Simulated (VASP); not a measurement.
A run of VASP 6.6.1 is set up as follows.

File INCAR:

```
ALGO     = Normal         # electronic algorithm
EDIFF    = 1E-6           # SCF threshold, eV
ENCUT    = 520            # plane-wave cutoff, eV
GGA      = PS             # functional
ISIF     = 2              # what is computed and relaxed
ISMEAR   = -1             # smearing method
LASPH    = True           # aspherical terms in the spheres
LCHARG   = True           # write CHGCAR
LELF     = True           # ELF
LREAL    = False          # projectors in reciprocal space
LVHAR    = True         
LWAVE    = False          # write WAVECAR
NBANDS   = 14             # bands
NELM     = 60             # most SCF steps
PREC     = Accurate       # precision mode
SIGMA    = 0.05           # smearing width, eV
```

Contents of KPOINTS:

```
k-points
0
Gamma
  15 15 15
```

Contents of POSCAR:

```
HfC
1.0
    0.0000000000      2.3250000000      2.3017500000
    2.3250000000      0.0000000000      2.3017500000
    2.3250000000      2.3250000000      0.0000000000
Hf C
1 1
Direct
    0.5000000000      0.5000000000      0.5000000000
    0.0000000000      0.0000000000      0.0000000000
```

Potentials or basis: VASP PAW PBE potentials, release 64 (Hf_pv, C).

The run is started by

```console
$ cat potpaw_PBE.64/Hf_pv/POTCAR potpaw_PBE.64/C/POTCAR > POTCAR
$ mpirun -np 1 vasp_std > vasp.out
```

(1) Estimate the band gap on the k mesh.

(2) What does it give for the pressure?

## Answers

(1) zero (bands 7 and 8 overlap by 1.55 eV).

(2) -4.6 GPa.

Caveat: the cell differs from its parent crystal (zz strain of -1 %); the cell stands under tension; the PAW data sets were made with another functional, which shifts forces and pressure a little; spin-orbit coupling is left out, which moves the levels of the heavy elements.

Run time: the PBEsol single point behind this (2 atoms in its input) took 58 s on one MPI rank of AMD EPYC 7R13 (Zen 3). The host was shared with other jobs.
